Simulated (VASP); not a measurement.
# CdH2O2: single point with PBEsol

The system is CdH2O2.

```
Cd H O
1.0
     3.83982    0.00000    0.00000
    -1.91991    3.32538    0.00000
     0.00000    0.00000    4.35257
Cd H O
1 2 2
Direct
  0.33333 0.66667 0.98730
  0.00000 0.00000 0.00808
  0.66667 0.33333 0.43189
  0.00000 0.00000 0.78619
  0.66667 0.33333 0.21189
```

This cell differs from its parent crystal: strain -0.0200 x Voigt [0, 0, 1, 0, 0, 0].

```
Program                : VASP 6.6.1
Task                   : single point
Functional             : PBEsol
Potentials or basis    : VASP PAW PBE potentials, release 64 (Cd, H, O)
Cutoff                 : 520 eV
k mesh                 : 9 × 9 × 6
Occupations            : gaussian, width 0.05 eV
Spin                   : no spin polarisation
Dipole correction      : no
Further INCAR settings : ALGO = Normal; EDIFF = 1e-06; NBANDS = 21
```

The pressure is -1.5 GPa and the largest force is 1.435 eV/Å. The band gap on the k mesh is 1.13 eV (least direct gap 1.69 eV).

Forces in eV/Å, atoms in the order of the input:
```
Cd   0.000  0.000 -0.062
H    0.000  0.000  1.168
H    0.000  0.000  1.171
O    0.000  0.000 -0.841
O    0.000  0.000 -1.435
```

Stress tensor (GPa, compression positive):
```
-4.61  0.00  0.00
 0.00 -4.61  0.00
 0.00  0.00  4.62
```

Levels at points of the mesh, in eV from the valence-band top:
| k point | band 11 | band 12 | band 13 | band 14 | band 15 | band 16 |
| --- | --- | --- | --- | --- | --- | --- |
| (0.00, 0.00, 0.00) | -0.98 | -0.56 | -0.56 | 1.13 | 6.17 | 10.27 |
| (0.00, 0.00, 0.50) | -1.10 | -0.39 | -0.39 | 3.06 | 4.67 | 10.64 |

Wall time 40 s on 1 thread of Intel Xeon 8481C (shared host), peak memory 0.22 GiB.

Caveat: the cell differs from its parent crystal (strain -0.0200 x Voigt [0, 0, 1, 0, 0, 0]); the stress differs along the axes, from -5 to 5 GPa; the PAW data sets were made with another functional, which shifts forces and pressure a little. A k mesh can miss the band edges.
